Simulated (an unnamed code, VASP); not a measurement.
## Two plane-wave programs on TiSnTe3

```xyz
5
Lattice="3.5607 2.0558 3.9659 -3.5607 2.0558 3.9659 0.0000 -4.1116 3.9659" Properties=species:S:1:pos:R:3 pbc="T T T"
Ti    0.0000    0.0000    5.9488
Sn    0.0000    0.0000    0.0000
Te    0.0000    2.0558    3.9659
Te   -1.7804   -1.0279    3.9659
Te    1.7804   -1.0279    3.9659
```

Alike in both runs: task single point; functional PBE; k mesh 3 × 3 × 3; occupations gaussian, width 0.1 eV; no spin polarisation.

|  | VASP | unnamed code |
| --- | --- | --- |
| version | VASP 6.6.1 | unnamed code |
| potentials or method | VASP PAW PBE potentials, release 64 (Ti_sv, Sn_d, Te) | scalar-relativistic, plane waves, PAW |
| plane-wave cutoff (eV) | 500 | 420 |
| valence electrons in the cell | 44 | 74 |

|  | VASP | unnamed code | unnamed code less VASP |
| --- | --- | --- | --- |
| gap on the k mesh at the Fermi level (eV) | none | none | - |
| pressure (GPa) | -4.3 | -4.3 | +0.04 |
| traceless stress, the component that is largest in VASP (GPa) | -1.25 | -1.28 | -0.027 |

A gap of «none» marks a metal or a gap that the smearing closes. VASP's potentials hold 44 valence electrons a cell and the unnamed code's 74, so a difference there can come from the potentials and not from the codes.

The k mesh is coarse, so the values compare programs but aren't converged. Neither program's run includes spin-orbit coupling.

Time and hardware:

- unnamed code: 2.8 s of wall time on 1 thread of an Arm Neoverse V2, started by `dft run input.yaml --threads 1 --pin off --max-ram 2560MiB --backend cpu --events-out ev --progress --plain --runs-dir out`.

Each run was timed once on a host shared with other jobs, which can slow it. A time includes anything else that the run computed. The unnamed code was a development build.
